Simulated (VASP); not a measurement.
# ZrSe2 in VASP: further runs, part 2 of 2

VASP 6.6.1.

## (4) Single point, PBE+D3(BJ)

This run uses another cell than the first one.

The input, INCAR:

```
SYSTEM = ZrSe2
ALGO = Normal
DIPOL = 0.5 0.5 0.500
EDIFF = 1E-6
ENCUT = 400
GGA = PE
GGA_COMPAT = .FALSE.
IDIPOL = 3
ISIF = 2
ISMEAR = 0
IVDW = 12
LASPH = .TRUE.
LCHARG = .FALSE.
LDIPOL = .TRUE.
LREAL = .FALSE.
LWAVE = .FALSE.
NBANDS = 19
NELM = 120
NELMDL = -8
PREC = Accurate
SIGMA = 0.02
```

The input, KPOINTS:

```
k-points
0
G
  12 12 1
  0 0 0
```

The input, POSCAR:

```
ZrSe2
1.0
    3.7546338130      0.0000000000      0.0000000000
   -1.8773169065      3.2516082639      0.0000000000
    0.0000000000      0.0000000000     32.0000000000
Zr Se
1 2
Direct
    0.0000000000      0.0000000000      0.5000000000
    0.3333333333      0.6666666667      0.5498063441
    0.6666666667      0.3333333333      0.4501936559
```

Potentials or basis: VASP PAW PBE potentials, release 64 (Zr_sv, Se).

Started as:

```
> cat potpaw_PBE.64/Zr_sv/POTCAR potpaw_PBE.64/Se/POTCAR > POTCAR
> mpirun -np 1 vasp_std > vasp.out
```

OUTCAR:

```text
SYSTEM = ZrSe2
   EDIFF = 1E-6
   ENCUT = 400
   GGA = PE
   ISIF = 2
   ISMEAR = 0
   IVDW = 12
   LASPH = .TRUE.
   LREAL = .FALSE.
   NELM = 120
   NELMDL = -8
   PREC = Accurate
 IVDW          = 12

 ion  position               nearest neighbor table
   1  0.000  0.000  0.500-   2 2.69   3 2.69   2 2.69   3 2.69   3 2.69   2 2.69
   2  0.333  0.667  0.550-   1 2.69   1 2.69   1 2.69
   3  0.667  0.333  0.450-   1 2.69   1 2.69   1 2.69

  LATTYP: Found a hexagonal cell.
 ALAT       =     3.7546338130
 C/A-ratio  =     8.5228018480

  Lattice vectors:

 A1 = (   3.7546338130,   0.0000000000,   0.0000000000)
 A2 = (  -1.8773169065,   3.2516082639,   0.0000000000)
 A3 = (   0.0000000000,   0.0000000000,  32.0000000000)

Analysis of symmetry for initial positions (statically):
=====================================================================
 Subroutine PRICEL returns:
 Original cell was already a primitive cell.

 Routine SETGRP: Setting up the symmetry group for a
 hexagonal supercell.

 Subroutine GETGRP returns: Found 12 space group operations
[... 167 lines left out ...]
 val. band max:       -3.5891674225   @ k =   0.0000   0.0000   0.0000
 cond. band min:      -3.2104035638   @ k =   0.5000   0.0000   0.0000
 fundamental gap:      0.3787638587
 Fermi energy:        -3.3383947959

 k-point     1 :       0.0000    0.0000    0.0000
  band No.  band energies     occupation
      1     -53.0353      2.00000
      2     -31.0830      2.00000
      3     -30.9679      2.00000
      4     -30.9679      2.00000
      5     -16.6283      2.00000
      6     -15.7434      2.00000
[... 395 lines left out ...]
      6     -15.5421      2.00000
[... 11 lines left out ...]
     18       3.6626      0.00000
     19       4.2770      0.00000

------------------------ aborting loop because EDIFF is reached ----------------------------------------

 vacuum level on the upper side and lower side of the slab       (xc-potential included)        -0.007        -0.007

 Edisp (eV)   -0.81863

 E8    (eV) :    -0.3929

  FORCE on cell =-STRESS in cart. coord.  units (eV):
  Direction    XX          YY          ZZ          XY          YZ          ZX
  --------------------------------------------------------------------------------------
  -------------------------------------------------------------------------------------
  Total       0.01159     0.01159     0.01529     0.00000     0.00000     0.00000
  in kB       0.04751     0.04751     0.06269     0.00000     0.00000     0.00000
  external pressure =        0.05 kB  Pullay stress =        0.00 kB

 VOLUME and BASIS-vectors are now :
 -----------------------------------------------------------------------------
  energy-cutoff  :      400.00
  volume of cell :      390.68
      direct lattice vectors                 reciprocal lattice vectors
     3.754633813  0.000000000  0.000000000     0.266337558  0.153770061  0.000000000
    -1.877316906  3.251608264  0.000000000     0.000000000  0.307540121  0.000000000
     0.000000000  0.000000000 32.000000000     0.000000000  0.000000000  0.031250000

 POSITION                                       TOTAL-FORCE (eV/Angst)
 -----------------------------------------------------------------------------------
      0.00000      0.00000     16.00000         0.000000      0.000000     -0.000000
     -0.00000      2.16774     17.59380         0.000000      0.000000      0.018641
      1.87732      1.08387     14.40620        -0.000000      0.000000     -0.018641
 -----------------------------------------------------------------------------------
    total drift:                               -0.000000     -0.000000     -0.000000

  FREE ENERGIE OF THE ION-ELECTRON SYSTEM (eV)
  ---------------------------------------------------
  free  energy   TOTEN  =       -20.4029996320 eV

  energy  without entropy=      -20.4029996320  energy(sigma->0) =      -20.40299963

 vacuum level on the upper side and lower side of the slab         1.923         1.923
```

OSZICAR:

```text
N       E                     dE             d eps       ncg     rms          rms(c)
DAV:   1     0.151059315531E+03    0.15106E+03   -0.87041E+03   922   0.730E+02
DAV:   2    -0.123323667525E+01   -0.15229E+03   -0.14790E+03   984   0.185E+02
DAV:   3    -0.204532240270E+02   -0.19220E+02   -0.19168E+02  1277   0.600E+01
DAV:   4    -0.211795208555E+02   -0.72630E+00   -0.72485E+00  1062   0.930E+00
[... 16 lines left out ...]
DAV:  21    -0.195843518891E+02   -0.21705E-04   -0.80461E-07   742   0.237E-03    0.605E-04
DAV:  22    -0.195843603728E+02   -0.84837E-05   -0.26877E-07   707   0.140E-03    0.419E-04
DAV:  23    -0.195843630067E+02   -0.26339E-05   -0.60802E-08   696   0.666E-04    0.236E-04
DAV:  24    -0.195843645458E+02   -0.15391E-05   -0.38967E-08   683   0.510E-04    0.206E-04
DAV:  25    -0.195843651239E+02   -0.57814E-06   -0.87383E-09   631   0.264E-04
   1 F= -.20403000E+02 E0= -.20403000E+02  d E =-.384546E-21
```

stdout:

```text
POSCAR found type information on POSCAR ZrSe
 POSCAR found :  2 types and       3 ions
 scaLAPACK will be used
 LDA part: xc-table for (Slater+PW92), standard interpolation
 POSCAR, INCAR and KPOINTS ok, starting setup
 FFT: planning ... GRIDC
 FFT: planning ... GRID_SOFT
 FFT: planning ... GRID
 WAVECAR not read
 entering main loop
```

It took 2.6 min on 1 thread of Intel Xeon 8481C, shared host; peak memory 0.39 GiB.

What came out:

| Item | Value |
| --- | --- |
| Free energy | -20.4030 eV |
| Largest force | 0.019 eV/Å |
| Band gap on the k mesh | 0.38 eV (least direct gap 1.10 eV) |
| Dispersion energy per atom | -0.273 eV |

Forces on the atoms (eV/Å):
```
Zr   0.000  0.000  0.000
Se   0.000  0.000  0.019
Se   0.000  0.000 -0.019
```

Caveat: semilocal functionals underestimate gaps, and a narrow one can read as zero.

## (5) Single point, PBE+D3(BJ)

This run uses another cell than the first one.

The input, INCAR:

```
SYSTEM = ZrSe2
PREC = Accurate
ENCUT = 400
EDIFF = 1E-6
ISMEAR = 0
SIGMA = 0.05
LREAL = .False.
LASPH = .True.
NELM = 120
ALGO = Normal
ISIF = 2
LWAVE = .False.
LCHARG = .False.
LDIPOL = .True.
IDIPOL = 3
DIPOL = 0.5 0.5 0.283
GGA = PE
IVDW = 12
NBANDS = 19
GGA_COMPAT = .False.
NELMDL = -8
```

The input, KPOINTS:

```
Automatic mesh
0
Gamma
  9 9 1
  0 0 0
```

The input, POSCAR:

```
ZrSe2
1.0
    3.7546337894      0.0000000000      0.0000000000
   -1.8773168947      3.2516082435      0.0000000000
    0.0000000000      0.0000000000     19.7876059009
Zr Se
1 2
Direct
    0.0000000000      0.0000000000      0.2826922559
    0.3333333333      0.6666666667      0.3632377730
    0.6666666667      0.3333333333      0.2021467387
```

Started as:

```
> cat potpaw_PBE.64/Zr_sv/POTCAR potpaw_PBE.64/Se/POTCAR > POTCAR
> mpirun -np 1 vasp_std > vasp.out
```

Run time: 56 s. Hardware: 1 thread of Intel Xeon 8481C, shared host; peak memory 0.29 GiB.

The run converged. Its results:

- Free energy: -20.4016 eV
- Largest force: 0.016 eV/Å
- Band gap on the k mesh: 0.40 eV (least direct gap 1.10 eV)
- Dispersion energy per atom: -0.273 eV

Forces on the atoms (eV/Å):
```
Zr   0.000  0.000  0.000
Se   0.000  0.000  0.016
Se   0.000  0.000 -0.016
```

Levels at points of the mesh, in eV from the valence-band top:
| k point | band 9 | band 10 | band 11 | band 12 | band 13 | band 14 | band 15 | band 16 |
| --- | --- | --- | --- | --- | --- | --- | --- | --- |
| (0.00, 0.00, 0.00) | -2.51 | -1.25 | 0.00 | 0.00 | 1.10 | 1.10 | 1.62 | 4.48 |

Caveat: semilocal functionals underestimate gaps, and a narrow one can read as zero.

## (6) Single point, PBE+D3(BJ)

This run uses another cell than the first one.

The input, INCAR:

```
PREC = Accurate ; ENCUT = 400
EDIFF = 1E-6 ; ISMEAR = 0
SIGMA = 0.02 ; LREAL = F
LASPH = T ; NELM = 120
ALGO = Normal ; ISIF = 2
LWAVE = F ; LCHARG = T
LDIPOL = T ; IDIPOL = 3
DIPOL = 0.5 0.5 0.500 ; GGA = PE
IVDW = 12 ; LELF = T
LVHAR = T ; LVACPOTAV = T
ISYM = 0 ; NBANDS = 19
GGA_COMPAT = F ; NELMDL = -8
```

The input, KPOINTS:

```
Automatic mesh
0
Gamma
  12 12 1
```

The input, POSCAR:

```
ZrSe2
1.0
    3.7546338431      0.0000000000      0.0000000000
   -1.8773169215      3.2516082901      0.0000000000
    0.0000000000      0.0000000000     32.0000000000
Zr Se
1 2
Direct
    0.0000000000      0.0000000000      0.5000000000
    0.3333333333      0.6666666667      0.5498063443
    0.6666666667      0.3333333333      0.4501936557
```

Potentials or basis: VASP PAW PBE potentials, release 64 (Zr_sv, Se).

Started as:

```
> cat potpaw_PBE.64/Zr_sv/POTCAR potpaw_PBE.64/Se/POTCAR > POTCAR
> mpirun -np 1 vasp_std > vasp.out
```

It took 11 min on 1 thread of Oxide Virtual Turin-like, shared host; peak memory 0.56 GiB.

It converged, with:

```yaml
Free_energy: -20.4030 eV
Largest_force: 0.019 eV/Å
Band_gap_on_the_k_mesh: 0.38 eV (least direct gap 1.10 eV)
Dispersion_energy_per_atom: -0.273 eV
```

Forces on the atoms (eV/Å):
```
Zr   0.000  0.000  0.000
Se   0.000  0.000  0.019
Se   0.000  0.000 -0.019
```

Levels at points of the mesh, in eV from the valence-band top:
| k point | band 10 | band 11 | band 12 | band 13 | band 14 | band 15 |
| --- | --- | --- | --- | --- | --- | --- |
| (0.00, 0.00, 0.00) | -1.25 | 0.00 | 0.00 | 1.10 | 1.10 | 1.62 |
| (0.50, 0.00, 0.00) | -2.48 | -1.58 | -1.06 | 0.38 | 2.65 | 3.04 |
| (0.00, 0.50, 0.00) | -2.48 | -1.58 | -1.06 | 0.38 | 2.65 | 3.04 |
| (0.50, 0.50, 0.00) | -2.48 | -1.58 | -1.06 | 0.38 | 2.65 | 3.04 |

Caveat: semilocal functionals underestimate gaps, and a narrow one can read as zero.

## (7) The runs side by side

```csv
cell,k mesh,smearing,gap on the mesh (eV),largest force (eV/Å)
"a = 3.764, b = 3.764, c = 32.000 Å, angles 90.0, 90.0, 120.0°, 3 atoms, atomic positions A",12 × 12 × 1,gaussian 0.02 eV,0.42,0.04
"a = 3.755, b = 3.755, c = 32.000 Å, angles 90.0, 90.0, 120.0°, 3 atoms, atomic positions B",12 × 12 × 1,gaussian 0.02 eV,0.38,0.02
"a = 3.755, b = 3.755, c = 19.788 Å, angles 90.0, 90.0, 120.0°, 3 atoms, atomic positions B",9 × 9 × 1,gaussian 0.05 eV,0.40,0.02
```

Alike in all rows: task single point; level PBE+D3(BJ); potentials or basis VASP PAW PBE potentials, release 64 (Zr_sv, Se); no spin polarisation; cutoff (eV) 400.

Caveats: semilocal functionals underestimate gaps, and a narrow one can read as zero.

Total energies depend on the potentials used, so only differences within one code and one set of settings carry meaning.
